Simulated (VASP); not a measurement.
Wanted: the native input for a VASP 6.6.1 run.

```
Task                   : single point
Functional             : PBE
Potentials or basis    : VASP PAW PBE potentials, release 64 (W_sv)
Cutoff                 : 500 eV
k mesh                 : 6 × 6 × 6
Occupations            : gaussian, width 0.1 eV
Spin                   : no spin polarisation
Dipole correction      : no
Further INCAR settings : ALGO = Normal; EDIFF = 1e-06; NBANDS = 13
```

The structure of W lies in POSCAR:

```
W
1.0
   -1.5824000000      1.5824000000      1.5824000000
    1.5824000000     -1.5824000000      1.5824000000
    1.5824000000      1.5824000000     -1.5824000000
W
1
Direct
    0.0000000000      0.0000000000      0.0000000000
```

These files were run (other wordings do the same):

INCAR

```
ALGO = Normal
EDIFF = 1E-6
ENCUT = 500
GGA = PE
GGA_COMPAT = False
ISIF = 2
ISMEAR = 0
LASPH = True
LCHARG = False
LREAL = False
LWAVE = False
NBANDS = 13
NELM = 120
PREC = Accurate
SIGMA = 0.1
```

KPOINTS

```
k-points
0
Gamma
  6 6 6
```

Potentials or basis: VASP PAW PBE potentials, release 64 (W_sv).

Launch:

```sh
$ cat potpaw_PBE.64/W_sv/POTCAR > POTCAR
$ mpirun -np 1 vasp_std > vasp.out
```

It gave:

The pressure is 4.3 GPa. The band gap on the k mesh is zero (bands 7 and 8 overlap by 6.41 eV).

Caveat: the k points lie up to 0.47 Å⁻¹ apart, too coarse for converged energies and pressures of a metal; spin-orbit coupling is left out, which moves the levels of the heavy elements.

Wall time 4.1 s on 1 thread of Intel Xeon 8481C, on a shared host, peak memory 0.12 GiB.
